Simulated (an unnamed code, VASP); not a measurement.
# Two plane-wave programs on TiSi2

Contents of INCAR:

```
PREC = Accurate
ENCUT = 520
EDIFF = 1E-6
ISMEAR = 0
SIGMA = 0.15
LREAL = F
LASPH = T
NELM = 100
ALGO = Normal
ISIF = 2
LWAVE = F
LCHARG = T
GGA = PS
LELF = T
LVHAR = T
NBANDS = 29
```

File KPOINTS:

```
Automatic mesh
0
Gamma
  14 14 14
```

The input POSCAR:

```
TiSi2
1.0
    0.0000000000      4.0910612953      4.2480470636
    2.3808780418      0.0000000000      4.2480470636
    2.3808780418      4.0910612953      0.0000000000
Ti Si
2 4
Direct
    0.7177342095      0.7822657905      0.7822657905
    0.4677342095      0.5322657905      0.5322657905
    0.0818933797      0.3545666754      0.0904407451
    0.4730991998      0.0904407451      0.3545666754
    0.1595592549      0.7769008002      0.1681066203
    0.8954333246      0.1681066203      0.7769008002
```

Input for the unnamed code:

```yaml
crystal:
  lattice:
    - [0.0, 4.0910612953, 4.2480470636]
    - [2.3808780418, 0.0, 4.2480470636]
    - [2.3808780418, 4.0910612953, 0.0]
  atoms:
    - { symbol: Ti, position: [0.7177342095, 0.7822657905, 0.7822657905] }
    - { symbol: Ti, position: [0.4677342095, 0.5322657905, 0.5322657905] }
    - { symbol: Si, position: [0.0818933797, 0.3545666754, 0.0904407451] }
    - { symbol: Si, position: [0.4730991998, 0.0904407451, 0.3545666754] }
    - { symbol: Si, position: [0.1595592549, 0.7769008002, 0.1681066203] }
    - { symbol: Si, position: [0.8954333246, 0.1681066203, 0.7769008002] }
basis:
  ecutwfc: 420
kpoints:
  mp_grid: { grid: [14, 14, 14] }
hamiltonian:
  xc: pbesol
scf:
  occupations: { method: gaussian, width: 0.15 }
output:
  forces: true
  stress: true
  eigenvalues: true
```

Change from the starting cell: mode 4 (188.8 1/cm) frozen in, largest displacement -0.300 Å.

Alike in both runs: task single point; functional PBEsol; k mesh 14 × 14 × 14; occupations gaussian, width 0.15 eV; no spin polarisation.

|  | VASP | unnamed code |
| --- | --- | --- |
| version | VASP 6.6.1 | unnamed code |
| potentials or method | VASP PAW PBE potentials, release 64 (Ti_sv, Si) | scalar-relativistic, plane waves, PAW |
| plane-wave cutoff (eV) | 520 | 420 |
| valence electrons in the cell | 40 | 40 |

|  | VASP | unnamed code | unnamed code less VASP |
| --- | --- | --- | --- |
| gap on the k mesh at the Fermi level (eV) | none | none | - |
| pressure (GPa) | 3.6 | 3.4 | -0.16 |
| traceless stress, the component that is largest in VASP (GPa) | 4.71 | 4.71 | -0.004 |
| rms of the force components (eV/Å) | 0.671 | 0.669 | -0.0016 |

VASP's potentials were made for PBE, not for PBEsol. Atom by atom the forces differ by 0.002 eV/Å (rms over components). A gap of «none» marks a metal or a gap that the smearing closes.

Time and hardware:

- unnamed code: 21 s of wall time on 2 threads of an Intel Xeon 6975P-C (Granite Rapids), started by `dft run input.yaml --threads 2 --pin off --max-ram 5120MiB --backend cpu --events-out ev --progress --plain --runs-dir out`.

Each time is that of a single run on a shared host, so it is rough. A run may also have computed things that aren't shown. The unnamed code was a development build. These times show the scale of the cost.
